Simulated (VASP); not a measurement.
# PtS2 (P-3m1) in VASP: notebook

Runs on PtS2. Level: PBE. Tasks: relaxation of the atoms.

All numbers are computed with VASP 6.6.1; they aren't measurements. Logs are shortened: lines on timing, memory, paths and dates and some standing lists are left out, and cuts for length are marked.

### Step 1. The cell of the first run

Symmetry: P-3m1, No. 164, trigonal system. Conventional cell: a = 3.560 Å, b = 3.560 Å, c = 7.082 Å, α = 90.00°, β = 90.00°, γ = 120.00°. Pt (site symmetry -3m) has 6 S at 2.45 Å within 3.2 Å. Within 3.2 Å of S (site symmetry 3m) lie 3 Pt at 2.45 Å.

### Step 2. Relaxation of the atoms, PBE (25.91 Å³/atom)

INCAR

```
SYSTEM = PtS2
PREC = Accurate ; ENCUT = 520
EDIFF = 1E-6 ; ISMEAR = 0
SIGMA = 0.05 ; LREAL = .False.
LASPH = .True. ; NELM = 100
ALGO = Normal ; ISIF = 2
LWAVE = .False. ; LCHARG = .False.
GGA = PE ; IBRION = 2
NSW = 50 ; EDIFFG = -0.01
```

KPOINTS

```
regular mesh
0
Gamma
  12 12 6
  0 0 0
```

POSCAR

```
PtS2
1.0
    3.5599019044      0.0000000000      0.0000000000
   -1.7799509522      3.0829654842      0.0000000000
    0.0000000000      0.0000000000      7.0824248387
Pt S
1 2
Direct
    0.0000000000      0.0000000000      0.0000000000
    0.3333333333      0.6666666667      0.1889525212
    0.6666666667      0.3333333333      0.8110474788
```

Potentials or basis: VASP PAW PBE potentials, release 64 (Pt, S).

The run is started by

```console
cat potpaw_PBE.64/Pt/POTCAR potpaw_PBE.64/S/POTCAR > POTCAR
mpirun -np 1 vasp_std > vasp.out
```

OUTCAR:

```text
SYSTEM = PtS2
   PREC = Accurate
   ENCUT = 520
   EDIFF = 1E-6
   ISMEAR = 0
   LREAL = .False.
   LASPH = .True.
   NELM = 100
   ISIF = 2
   GGA = PE
   IBRION = 2
   NSW = 50
   EDIFFG = -0.01

 ion  position               nearest neighbor table
   1  0.000  0.000  0.000-   2 2.45   3 2.45   3 2.45   2 2.45   3 2.45   2 2.45
   2  0.333  0.667  0.189-   1 2.45   1 2.45   1 2.45
   3  0.667  0.333  0.811-   1 2.45   1 2.45   1 2.45

  LATTYP: Found a hexagonal cell.
 ALAT       =     3.5599019044
 C/A-ratio  =     1.9895000000

  Lattice vectors:

 A1 = (   3.5599019044,   0.0000000000,   0.0000000000)
 A2 = (  -1.7799509522,   3.0829654842,   0.0000000000)
 A3 = (   0.0000000000,   0.0000000000,   7.0824248387)

Analysis of symmetry for initial positions (statically):
=====================================================================
 Subroutine PRICEL returns:
 Original cell was already a primitive cell.

 Routine SETGRP: Setting up the symmetry group for a
 hexagonal supercell.

 Subroutine GETGRP returns: Found 12 space group operations
 (whereof 12 operations were pure point group operations)
 out of a pool of 24 trial point group operations.

The static configuration has the point symmetry D_3d.

Analysis of symmetry for dynamics (positions and initial velocities):
=====================================================================
 Subroutine PRICEL returns:
 Original cell was already a primitive cell.

 Routine SETGRP: Setting up the symmetry group for a
 hexagonal supercell.

 Subroutine GETGRP returns: Found 12 space group operations
 (whereof 12 operations were pure point group operations)
 out of a pool of 24 trial point group operations.

The dynamic configuration has the point symmetry D_3d.

 Subroutine INISYM returns: Found 12 space group operations
 (whereof 12 operations are pure point group operations),
 and found     1 'primitive' translations

----------------------------------------------------------------------------------------

                                     Primitive cell

  volume of cell :      77.7300

  direct lattice vectors                    reciprocal lattice vectors
     3.559901904  0.000000000  0.000000000     0.280906617  0.162181511  0.000000000
    -1.779950952  3.082965484  0.000000000     0.000000000  0.324363022  0.000000000
     0.000000000  0.000000000  7.082424839     0.000000000  0.000000000  0.141194580

  length of vectors
     3.559901904  3.559901904  7.082424839     0.324363022  0.324363022  0.141194580

  position of ions in fractional coordinates (direct lattice)
     0.000000000  0.000000000  0.000000000
     0.333333333  0.666666667  0.188952521
     0.666666667  0.333333333  0.811047479

  ion indices of the primitive-cell ions
   primitive index   ion index
                 1           1
                 2           2
                 3           3

----------------------------------------------------------------------------------------

 KPOINTS: regular mesh

Automatic generation of k-mesh.
 Grid dimensions read from file:
 generate k-points for:   12   12    6

 Generating k-lattice:

  Cartesian coordinates                     Fractional coordinates (reciprocal lattice)
     0.023408885  0.013515126  0.000000000     0.083333333  0.000000000  0.000000000
     0.000000000  0.027030252  0.000000000     0.000000000  0.083333333  0.000000000
     0.000000000  0.000000000  0.023532430     0.000000000  0.000000000  0.166666667

  Length of vectors
     0.027030252  0.027030252  0.023532430

  Shift w.r.t. Gamma in fractional coordinates (k-lattice)
     0.000000000  0.000000000  0.000000000

 Subroutine IBZKPT returns following result:
 ===========================================

 Found    100 irreducible k-points:

 Following reciprocal coordinates:
            Coordinates               Weight
  0.000000  0.000000  0.000000      1.000000
  0.083333 -0.000000  0.000000      6.000000
  0.166667 -0.000000  0.000000      6.000000
  0.250000 -0.000000  0.000000      6.000000
  0.333333 -0.000000  0.000000      6.000000
  0.416667 -0.000000  0.000000      6.000000
[... 16 lines left out ...]
  0.166667 -0.000000  0.166667      6.000000
  0.000000  0.166667  0.166667      6.000000
 [... further k-points ...]
   k-points           NKPTS =    100   k-points in BZ     NKDIM =    100   number of bands    NBANDS=     15
   number of dos      NEDOS =    301   number of ions     NIONS =      3
   total plane-waves  NPLWV =  42336
   dimension x,y,z NGX =    28 NGY =   28 NGZ =   54
   dimension x,y,z NGXF=    56 NGYF=   56 NGZF=  108
   ions per type =               1   2
   NGX,Y,Z   is equivalent  to a cutoff of  13.08, 13.08, 12.68 a.u.
   NGXF,Y,Z  is equivalent  to a cutoff of  26.15, 26.15, 25.35 a.u.
 SYSTEM =  PtS2
   PREC   = accura    normal or accurate (medium, high low for compatibility)
   ISTART =      0    job   : 0-new  1-cont  2-samecut
   ICHARG =      2    charge: 1-file 2-atom 10-const
   ISPIN  =      1    spin polarized calculation?
   LNONCOLLINEAR =      F non collinear calculations
   LSORBIT =      F    spin-orbit coupling
   LASPH  =      T    aspherical Exc in radial PAW
   ENCUT  =  520.0 eV  38.22 Ry    6.18 a.u.   6.62  6.62 13.17*2*pi/ulx,y,z
   NELM   =    100;   NELMIN=  2; NELMDL= -5     # of ELM steps
   EDIFF  = 0.1E-05   stopping-criterion for ELM
   LREAL  =      F    real-space projection
   EDIFFG = -.1E-01   stopping-criterion for IOM
   NSW    =     50    number of steps for IOM
   IBRION =      2    ionic relax: 0-MD 1-quasi-New 2-CG
   NFREE  =      1    steps in history (QN), initial steepest desc. (CG)
   ISIF   =      2    stress and relaxation
   ISYM   =      2    0-nonsym 1-usesym 2-fastsym
   POTIM  = 0.5000    time-step for ionic-motion
   TEBEG  =    0.0;   TEEND  =   0.0 temperature during run
   PSTRESS=    0.0 pullay stress
   NELECT =      22.0000    total number of electrons
   NUPDOWN=      -1.0000    fix difference up-down
   EMIN   =  10.00;   EMAX   =-10.00  energy-range for DOS
   EFERMI =   0.00;   METHOD = LEGACY
   ISMEAR =     0;   SIGMA  =   0.05  broadening in eV -4-tet -1-fermi 0-gaus
   EFERMI_NEDOS =   21; number of points for ismear=-14 and -15
   IALGO  =     38    algorithm
   IMIX   =      4    mixing-type and parameters
     AMIX     =   0.40;   BMIX     =  1.00
     AMIX_MAG =   1.60;   BMIX_MAG =  1.00
  volume/ion in A,a.u.               =      25.91       174.85
  Fermi-wavevector in a.u.,A,eV,Ry     =   1.074862  2.031195 15.719205  1.155329
  Thomas-Fermi vector in A             =   2.210703
   LORBIT       =      0    0 simple, 1 ext, 2 COOP (PROOUT), +10 PAW based schemes
   GGA     = PE    functional components
   LHFCALC =     F    Hartree Fock is set to
   AEXX    =    0.0000 exact exchange contribution
   IVDW    =     0    specifies the selected vdW correction
   LEPSILON=     F    determine dielectric tensor
   LRPA    =     F    only Hartree local field effects (RPA)
 conjugate gradient relaxation of ions
 non-spin polarized calculation
 Gauss-broadening in eV      SIGMA  =   0.05
  energy-cutoff  :      520.00
  volume of cell :       77.73
 maximum number of plane-waves:      2127
 NGX is ok and might be reduce to    28

--------------------------------------- Ionic step        1  -------------------------------------------

 number of electron      21.9999997 magnetization

 Free energy of the ion-electron system (eV)
  ---------------------------------------------------
  ext. energy  EPLUGINS =         0.00000000
  ---------------------------------------------------
  free energy    TOTEN  =       -15.33535088 eV

  energy without entropy =      -15.33535088  energy(sigma->0) =      -15.33535088

------------------------ aborting loop because EDIFF is reached ----------------------------------------

  FORCE on cell =-STRESS in cart. coord.  units (eV):
  Direction    XX          YY          ZZ          XY          YZ          ZX
  --------------------------------------------------------------------------------------
  -------------------------------------------------------------------------------------
  Total       -2.0001640     -2.0001640     -3.2344827      0.0000000      0.0000000      0.0000000
  in kB      -41.2275493    -41.2275493    -66.6694312      0.0000000      0.0000000      0.0000000
  external PRESSURE =     -49.7081766 kB  Pullay stress =       0.0000000 kB

 VOLUME and BASIS-vectors are now :
 -----------------------------------------------------------------------------
  energy-cutoff  :      520.00
  volume of cell :       77.73
      direct lattice vectors                 reciprocal lattice vectors
     3.559901904  0.000000000  0.000000000     0.280906617  0.162181511  0.000000000
    -1.779950952  3.082965484  0.000000000     0.000000000  0.324363022  0.000000000
     0.000000000  0.000000000  7.082424839     0.000000000  0.000000000  0.141194580
[... 38 lines left out ...]
 POSITION                                       TOTAL-FORCE (eV/Angst)
 -----------------------------------------------------------------------------------
      3.55990      0.00000      0.00000         0.000000      0.000000      0.000000
     -0.00000      2.05531      1.28077         0.000000     -0.000000     -0.562411
      1.77995      1.02766      5.80165        -0.000000      0.000000      0.562411
 -----------------------------------------------------------------------------------
    total drift:                               -0.000000      0.000000     -0.000000

  FREE ENERGIE OF THE ION-ELECTRON SYSTEM (eV)
  ---------------------------------------------------
  free  energy   TOTEN  =       -15.4368730115 eV

  energy  without entropy=      -15.4368730115  energy(sigma->0) =      -15.43687301

--------------------------------------- Ionic step        3  -------------------------------------------

 number of electron      22.0000000 magnetization

 Free energy of the ion-electron system (eV)
  ---------------------------------------------------
  ext. energy  EPLUGINS =         0.00000000
  ---------------------------------------------------
  free energy    TOTEN  =       -15.46348447 eV

  energy without entropy =      -15.46348447  energy(sigma->0) =      -15.46348447

 E-fermi :   2.5982     XC(G=0):  -8.3754

 val. band max:        2.3282252375   @ k =   0.0833   0.0833   0.5000
 cond. band min:       3.9574769326   @ k =   0.0000   0.2500   0.3333
 fundamental gap:      1.6292516951
 Fermi energy:         2.5981626901

 k-point     1 :       0.0000    0.0000    0.0000
  band No.  band energies     occupation
      1     -11.7240      2.00000
      2      -9.5103      2.00000
      3      -3.2500      2.00000
      4      -3.2500      2.00000
      5      -2.9723      2.00000
      6      -0.5810      2.00000
      7      -0.5810      2.00000
      8       1.3927      2.00000
      9       1.7854      2.00000
     10       2.0123      2.00000
     11       2.0123      2.00000
     12       5.4784      0.00000
     13       5.4784      0.00000
     14       7.5417      0.00000
     15       8.3740      0.00000
[... 397 lines left out ...]
 k-point    24 :       0.0000    0.1667    0.1667
  band No.  band energies     occupation
      1     -11.3890      2.00000
      2      -9.5888      2.00000
      3      -3.1995      2.00000
      4      -3.0510      2.00000
      5      -2.6425      2.00000
      6      -1.1531      2.00000
      7      -0.7970      2.00000
      8       0.5397      2.00000
      9       2.0301      2.00000
     10       2.0761      2.00000
     11       2.2651      2.00000
     12       4.3081      0.00000
     13       5.1439      0.00000
     14       8.6047      0.00000
     15       9.2035      0.00000

 [... further k-points ...]

------------------------ aborting loop because EDIFF is reached ----------------------------------------

  FORCE on cell =-STRESS in cart. coord.  units (eV):
  Direction    XX          YY          ZZ          XY          YZ          ZX
  --------------------------------------------------------------------------------------
  -------------------------------------------------------------------------------------
  Total        0.2146183      0.2146183     -0.0686919      0.0000000      0.0000000      0.0000000
  in kB        4.4237296      4.4237296     -1.4158832      0.0000000      0.0000000      0.0000000
  external PRESSURE =       2.4771920 kB  Pullay stress =       0.0000000 kB

 VOLUME and BASIS-vectors are now :
 -----------------------------------------------------------------------------
  energy-cutoff  :      520.00
  volume of cell :       77.73
      direct lattice vectors                 reciprocal lattice vectors
     3.559901904  0.000000000  0.000000000     0.280906617  0.162181511  0.000000000
    -1.779950952  3.082965484  0.000000000     0.000000000  0.324363022  0.000000000
     0.000000000  0.000000000  7.082424839     0.000000000  0.000000000  0.141194580

 POSITION                                       TOTAL-FORCE (eV/Angst)
 -----------------------------------------------------------------------------------
      0.00000      0.00000      0.00000         0.000000      0.000000      0.000000
     -0.00000      2.05531      1.23450        -0.000000     -0.000000     -0.004037
      1.77995      1.02766      5.84793         0.000000      0.000000      0.004037
 -----------------------------------------------------------------------------------
    total drift:                               -0.000000      0.000000     -0.000000

  FREE ENERGIE OF THE ION-ELECTRON SYSTEM (eV)
  ---------------------------------------------------
  free  energy   TOTEN  =       -15.4634844718 eV

  energy  without entropy=      -15.4634844718  energy(sigma->0) =      -15.46348447

 reached required accuracy - stopping structural energy minimisation
```

Run time: 5.7 min. Hardware: 1 thread of Intel Xeon (Emerald Rapids), shared host; peak memory 0.28 GiB.

Results:

```yaml
Free_energy: -15.4635 eV
Energy_gained_by_relaxing: 42.7 meV/atom
Ionic_steps: 3
Pressure_after_relaxing: 0.2 GPa
Largest_force_after_relaxing: 0.004 eV/Å
Band_gap_on_the_k_mesh: 1.63 eV (least direct gap 1.76 eV)
```

Forces in eV/Å, atoms in the order of the input:
```
Pt   0.000  0.000  0.000
S    0.000  0.000 -0.004
S    0.000  0.000  0.004
```

Step by step:
```csv
step,energy change (eV),largest force (eV/Å),pressure (GPa)
1,0.0000,1.1913,-4.97
2,-0.1015,0.5624,-2.22
3,-0.1281,0.0040,0.25
```

Final structure:
```cif
data_structure
_symmetry_space_group_name_H-M 'P 1'
_symmetry_Int_Tables_number 1
_cell_length_a 3.5599
_cell_length_b 3.5599
_cell_length_c 7.0824
_cell_angle_alpha 90.000
_cell_angle_beta 90.000
_cell_angle_gamma 120.000
_cell_volume 77.73
loop_
_atom_site_label
_atom_site_type_symbol
_atom_site_fract_x
_atom_site_fract_y
_atom_site_fract_z
_atom_site_occupancy
Pt1 Pt 0.00000 0.00000 0.00000 1
S1 S 0.33333 0.66667 0.17430 1
S2 S 0.66667 0.33333 0.82570 1
```

Levels at points of the mesh, in eV from the valence-band top:
```tsv
k point	band 9	band 10	band 11	band 12	band 13	band 14
(0.00, 0.00, 0.00)	-0.54	-0.32	-0.32	3.15	3.15	5.21
(0.50, 0.00, 0.00)	-2.04	-1.73	-1.52	2.74	2.95	5.55
(0.00, 0.00, 0.50)	-0.79	-0.32	-0.32	3.16	3.16	5.87
(0.50, 0.00, 0.50)	-2.04	-1.75	-1.40	2.80	2.92	5.42
```

Caveat: spin-orbit coupling is left out, which moves the levels of the heavy elements; this functional lacks dispersion, which binds layers or chains, so the pressure and a relaxed spacing across them are unreliable. A k mesh can miss the band edges.

### Step 3. Relaxation of the atoms, PBE

This run uses another cell than the first one, of 23.99 Å³/atom.

INCAR

```
ALGO = Normal ; EDIFF = 1E-6
EDIFFG = -0.01 ; ENCUT = 520
GGA = PE ; IBRION = 2
ISIF = 2 ; ISMEAR = 0
LASPH = True ; LCHARG = False
LREAL = False ; LWAVE = False
NELM = 60 ; NSW = 50
PREC = Accurate ; SIGMA = 0.05
```

KPOINTS

```
k-points
0
Gamma
  12 12 6
```

POSCAR

```
PtS2
1.0
    3.5765911006      0.0000000000      0.0000000000
   -1.7882955503      3.0974187520      0.0000000000
    0.0000000000      0.0000000000      6.4966356506
Pt S
1 2
Direct
    0.0000000000      0.0000000000      0.0000000000
    0.3333333333      0.6666666667      0.1889525212
    0.6666666667      0.3333333333      0.8110474788
```

Potentials or basis: VASP PAW PBE potentials, release 64 (Pt, S).

The run is started by

```console
cat potpaw_PBE.64/Pt/POTCAR potpaw_PBE.64/S/POTCAR > POTCAR
mpirun -np 1 vasp_std > vasp.out
```

Wall time 99 s (1 thread of AMD EPYC 9755, shared host); peak memory 0.23 GiB.

It converged, with:

| Quantity | Value |
| --- | --- |
| Free energy | -15.4657 eV |
| Energy gained by relaxing | 0.0 meV/atom |
| Ionic steps | 3 |
| Pressure after relaxing | -0.2 GPa |
| Band gap on the k mesh | 1.49 eV (least direct gap 1.59 eV) |

Stress tensor (GPa, compression positive):
```
-0.24  0.00  0.00
 0.00 -0.24  0.00
 0.00  0.00 -0.07
```

The path:
```
step  energy change (eV)  largest force (eV/Å)  pressure (GPa)
   1              0.0000                0.0364           -0.35
   2             -0.0001                0.0145           -0.25
   3             -0.0001                0.0002           -0.18
```

Final structure:
```
Pt S
1.0
     3.57659    0.00000    0.00000
    -1.78830    3.09742    0.00000
     0.00000    0.00000    6.49664
Pt S
1 2
Direct
  0.00000 0.00000 0.00000
  0.33333 0.66667 0.18850
  0.66667 0.33333 0.81150
```

Levels at points of the mesh, in eV from the valence-band top:
| k point | band 9 | band 10 | band 11 | band 12 | band 13 | band 14 |
| --- | --- | --- | --- | --- | --- | --- |
| (0.00, 0.00, 0.00) | -0.42 | -0.41 | -0.41 | 3.05 | 3.05 | 5.30 |
| (0.50, 0.00, 0.00) | -2.16 | -1.78 | -1.63 | 2.59 | 2.89 | 5.54 |
| (0.00, 0.00, 0.50) | -0.77 | -0.42 | -0.42 | 3.09 | 3.09 | 5.88 |
| (0.50, 0.00, 0.50) | -2.13 | -1.84 | -1.36 | 2.71 | 2.82 | 5.35 |

Caveat: spin-orbit coupling is left out, which moves the levels of the heavy elements; this functional lacks dispersion, which binds layers or chains, so the pressure and a relaxed spacing across them are unreliable.
